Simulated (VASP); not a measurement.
# InP in VASP: further runs, part 2 of 3

VASP 6.6.1. The steps go on from the part before.

## 3. Single point, PBE+D3(BJ) (layers slid over each other)

The input, INCAR:

```
PREC = Accurate
ENCUT = 400
EDIFF = 1E-6
ISMEAR = 0
SIGMA = 0.05
LREAL = F
LASPH = T
NELM = 120
ALGO = Normal
ISIF = 2
LWAVE = F
LCHARG = F
LDIPOL = T
IDIPOL = 3
DIPOL = 0.5 0.5 0.412
GGA = PE
IVDW = 12
NBANDS = 26
GGA_COMPAT = F
NELMDL = -8
```

The input, KPOINTS:

```
Automatic mesh
0
Gamma
  9 9 1
```

The input, POSCAR:

```
InP
1.0
    4.2027850595      0.0000000000      0.0000000000
   -2.1013925297      3.6397186282      0.0000000000
    0.0000000000      0.0000000000     18.5084735937
In P
2 2
Direct
    0.3333333333      0.6666666667      0.2703754457
    1.0000000000      0.0000000000      0.5818131646
    0.6666666667      0.3333333333      0.2431318810
    0.6666666667      0.3333333333      0.5545696000
```

Potentials or basis: VASP PAW PBE potentials, release 64 (In_d, P).

On the command line:

```bash
$ cat potpaw_PBE.64/In_d/POTCAR potpaw_PBE.64/P/POTCAR > POTCAR
$ mpirun -np 1 vasp_std > vasp.out
```

OUTCAR:

```text
PREC = Accurate
   ENCUT = 400
   EDIFF = 1E-6
   ISMEAR = 0
   LREAL = F
   LASPH = T
   NELM = 120
   ISIF = 2
   GGA = PE
   IVDW = 12
   NELMDL = -8
 IVDW          = 12

 ion  position               nearest neighbor table
   1  0.333  0.667  0.270-   3 2.48   3 2.48   3 2.48
   2  0.000  0.000  0.582-   4 2.48   4 2.48   4 2.48
   3  0.667  0.333  0.243-   1 2.48   1 2.48   1 2.48
   4  0.667  0.333  0.555-   2 2.48   2 2.48   2 2.48

  LATTYP: Found a hexagonal cell.
 ALAT       =     4.2027850595
 C/A-ratio  =     4.4038591866

  Lattice vectors:

 A1 = (   4.2027850595,   0.0000000000,   0.0000000000)
 A2 = (  -2.1013925297,   3.6397186282,   0.0000000000)
 A3 = (   0.0000000000,   0.0000000000,  18.5084735937)

Analysis of symmetry for initial positions (statically):
=====================================================================
 Subroutine PRICEL returns:
 Original cell was already a primitive cell.

 Routine SETGRP: Setting up the symmetry group for a
 hexagonal supercell.

 Subroutine GETGRP returns: Found  6 space group operations
 (whereof  6 operations were pure point group operations)
 out of a pool of 24 trial point group operations.

The static configuration has the point symmetry C_3v.

Analysis of symmetry for dynamics (positions and initial velocities):
=====================================================================
 Subroutine PRICEL returns:
 Original cell was already a primitive cell.

 Routine SETGRP: Setting up the symmetry group for a
 hexagonal supercell.

 Subroutine GETGRP returns: Found  6 space group operations
 (whereof  6 operations were pure point group operations)
 out of a pool of 24 trial point group operations.

The dynamic configuration has the point symmetry C_3v.

 Subroutine INISYM returns: Found  6 space group operations
 (whereof  6 operations are pure point group operations),
 and found     1 'primitive' translations

----------------------------------------------------------------------------------------

                                     Primitive cell

  volume of cell :     283.1233

  direct lattice vectors                    reciprocal lattice vectors
     4.202785060  0.000000000  0.000000000     0.237937460  0.137373256  0.000000000
    -2.101392530  3.639718628  0.000000000     0.000000000  0.274746513  0.000000000
     0.000000000  0.000000000 18.508473594     0.000000000  0.000000000  0.054029307

  length of vectors
     4.202785060  4.202785059 18.508473594     0.274746513  0.274746513  0.054029307

  position of ions in fractional coordinates (direct lattice)
     0.333333333  0.666666667  0.270375446
     0.000000000  0.000000000  0.581813165
     0.666666667  0.333333333  0.243131881
     0.666666667  0.333333333  0.554569600

  ion indices of the primitive-cell ions
   primitive index   ion index
                 1           1
                 2           2
                 3           3
                 4           4

----------------------------------------------------------------------------------------

 KPOINTS: Automatic mesh

Automatic generation of k-mesh.
 Grid dimensions read from file:
 generate k-points for:    9    9    1

 Generating k-lattice:

  Cartesian coordinates                     Fractional coordinates (reciprocal lattice)
     0.026437496  0.015263695  0.000000000     0.111111111  0.000000000  0.000000000
     0.000000000  0.030527390  0.000000000     0.000000000  0.111111111  0.000000000
     0.000000000  0.000000000  0.054029307     0.000000000  0.000000000  1.000000000

  Length of vectors
     0.030527390  0.030527390  0.054029307

  Shift w.r.t. Gamma in fractional coordinates (k-lattice)
     0.000000000  0.000000000  0.000000000

 Subroutine IBZKPT returns following result:
 ===========================================

 Found     12 irreducible k-points:

 Following reciprocal coordinates:
            Coordinates               Weight
  0.000000  0.000000  0.000000      1.000000
  0.111111  0.000000  0.000000      6.000000
  0.222222  0.000000  0.000000      6.000000
  0.333333  0.000000  0.000000      6.000000
  0.444444  0.000000  0.000000      6.000000
  0.111111  0.111111  0.000000      6.000000
  0.222222  0.111111  0.000000     12.000000
  0.333333  0.111111  0.000000     12.000000
  0.444444  0.111111  0.000000      6.000000
  0.222222  0.222222  0.000000      6.000000
  0.333333  0.222222  0.000000     12.000000
  0.333333  0.333333  0.000000      2.000000
   k-points           NKPTS =     12   k-points in BZ     NKDIM =     12   number of bands    NBANDS=     26
   number of dos      NEDOS =    301   number of ions     NIONS =      4
   total plane-waves  NPLWV =  98784
   dimension x,y,z NGX =    28 NGY =   28 NGZ =  126
   dimension x,y,z NGXF=    56 NGYF=   56 NGZF=  252
   ions per type =               2   2
   NGX,Y,Z   is equivalent  to a cutoff of  11.08, 11.08, 11.32 a.u.
   NGXF,Y,Z  is equivalent  to a cutoff of  22.15, 22.15, 22.64 a.u.
 SYSTEM =  unknown system
   PREC   = accura    normal or accurate (medium, high low for compatibility)
   ISTART =      0    job   : 0-new  1-cont  2-samecut
   ICHARG =      2    charge: 1-file 2-atom 10-const
   ISPIN  =      1    spin polarized calculation?
   LNONCOLLINEAR =      F non collinear calculations
   LSORBIT =      F    spin-orbit coupling
   LASPH  =      T    aspherical Exc in radial PAW
   ENCUT  =  400.0 eV  29.40 Ry    5.42 a.u.   6.85  6.85 30.18*2*pi/ulx,y,z
   NELM   =    120;   NELMIN=  2; NELMDL= -8     # of ELM steps
   EDIFF  = 0.1E-05   stopping-criterion for ELM
   LREAL  =      F    real-space projection
[... 7 lines left out ...]
   TEBEG  =    0.0;   TEEND  =   0.0 temperature during run
   PSTRESS=    0.0 pullay stress
   NELECT =      36.0000    total number of electrons
   NUPDOWN=      -1.0000    fix difference up-down
   EMIN   =  10.00;   EMAX   =-10.00  energy-range for DOS
   EFERMI =   0.00;   METHOD = LEGACY
   ISMEAR =     0;   SIGMA  =   0.05  broadening in eV -4-tet -1-fermi 0-gaus
   EFERMI_NEDOS =   21; number of points for ismear=-14 and -15
   IALGO  =     38    algorithm
   IMIX   =      4    mixing-type and parameters
     AMIX     =   0.40;   BMIX     =  1.00
     AMIX_MAG =   1.60;   BMIX_MAG =  1.00
  volume/ion in A,a.u.               =      70.78       477.65
  Fermi-wavevector in a.u.,A,eV,Ry     =   0.823222  1.555665  9.220600  0.677695
  Thomas-Fermi vector in A             =   1.934695
   LORBIT       =      0    0 simple, 1 ext, 2 COOP (PROOUT), +10 PAW based schemes
   GGA     = PE    functional components
   LHFCALC =     F    Hartree Fock is set to
   AEXX    =    0.0000 exact exchange contribution
   IVDW    =    12    specifies the selected vdW correction
   LEPSILON=     F    determine dielectric tensor
   LRPA    =     F    only Hartree local field effects (RPA)
 non-spin polarized calculation
 Gauss-broadening in eV      SIGMA  =   0.05
  energy-cutoff  :      400.00
  volume of cell :      283.12
 maximum number of plane-waves:      5175
 NGX is ok and might be reduce to    28
   NGX = 13   NGY = 13   NGZ = 61

 number of electron      35.9999989 magnetization

 dipolmoment           0.000000      0.000000     -0.169202 electrons x Angstroem

 Free energy of the ion-electron system (eV)
  ---------------------------------------------------
  ext. energy  EPLUGINS =         0.00000000
  ---------------------------------------------------
  free energy    TOTEN  =       -15.08908230 eV

  energy without entropy =      -15.08902387  energy(sigma->0) =      -15.08905308

 E-fermi :  -1.0437     XC(G=0):  -4.3642

 val. band max:       -1.1321546635   @ k =   0.3333   0.3333   0.0000
 cond. band min:      -0.9642998159   @ k =   0.0000   0.0000   0.0000
 fundamental gap:      0.1678548476
 Fermi energy:        -1.0437028716

 k-point     1 :       0.0000    0.0000    0.0000
  band No.  band energies     occupation
      1     -16.1988      2.00000
      2     -16.0587      2.00000
      3     -16.0587      2.00000
      4     -15.9598      2.00000
      5     -15.9598      2.00000
      6     -15.2155      2.00000
[... 337 lines left out ...]
     25       4.6415      0.00000
     26       5.2478      0.00000

------------------------ aborting loop because EDIFF is reached ----------------------------------------

 vacuum level on the upper side and lower side of the slab       (xc-potential included)        -1.182         0.766

 Edisp (eV)   -0.58933

 E8    (eV) :    -0.2671

  FORCE on cell =-STRESS in cart. coord.  units (eV):
  Direction    XX          YY          ZZ          XY          YZ          ZX
  --------------------------------------------------------------------------------------
  -------------------------------------------------------------------------------------
  Total      -0.15109    -0.15109    -0.32282    -0.00000     0.00000    -0.00000
  in kB      -0.85503    -0.85503    -1.82683    -0.00000     0.00000    -0.00000
  external pressure =       -1.18 kB  Pullay stress =        0.00 kB

 VOLUME and BASIS-vectors are now :
 -----------------------------------------------------------------------------
  energy-cutoff  :      400.00
  volume of cell :      283.12
      direct lattice vectors                 reciprocal lattice vectors
     4.202785060  0.000000000  0.000000000     0.237937460  0.137373256  0.000000000
    -2.101392530  3.639718628  0.000000000     0.000000000  0.274746513  0.000000000
     0.000000000  0.000000000 18.508473594     0.000000000  0.000000000  0.054029307

 POSITION                                       TOTAL-FORCE (eV/Angst)
 -----------------------------------------------------------------------------------
     -0.00000      2.42648      5.00424         0.000000     -0.000000      0.035924
      0.00000      0.00000     10.76847         0.000000      0.000000     -0.022039
      2.10139      1.21324      4.50000        -0.000000      0.000000      0.013876
      2.10139      1.21324     10.26424         0.000000     -0.000000     -0.027761
 -----------------------------------------------------------------------------------
    total drift:                                0.000001     -0.000001      0.000554

  FREE ENERGIE OF THE ION-ELECTRON SYSTEM (eV)
  ---------------------------------------------------
  free  energy   TOTEN  =       -15.6784170994 eV

  energy  without entropy=      -15.6783586660  energy(sigma->0) =      -15.67838788

 vacuum level on the upper side and lower side of the slab         2.340         4.373
```

It took 3.4 min on 1 thread of Intel Xeon 8481C, shared host; peak memory 0.32 GiB.

What came out:

| Quantity | Value |
| --- | --- |
| Free energy | -15.6784 eV |
| Largest force | 0.036 eV/Å |
| Band gap on the k mesh | 0.17 eV (least direct gap 0.33 eV) |
| Dispersion energy per atom | -0.147 eV |

Forces in eV/Å, atoms in the order of the input:
```
In   0.000  0.000  0.036
In   0.000  0.000 -0.022
P    0.000  0.000  0.014
P    0.000  0.000 -0.028
```

Levels at points of the mesh, in eV from the valence-band top:
| k point | band 15 | band 16 | band 17 | band 18 | band 19 | band 20 | band 21 | band 22 |
| --- | --- | --- | --- | --- | --- | --- | --- | --- |
| (0.00, 0.00, 0.00) | -1.15 | -1.15 | -0.16 | -0.16 | 0.17 | 1.16 | 2.56 | 3.72 |

Caveat: the cell differs from its parent crystal (layers slid over each other); semilocal functionals underestimate gaps, and a narrow one can read as zero; spin-orbit coupling is left out, which moves the levels of the heavy elements.

(Continued in part 3 of 3.)
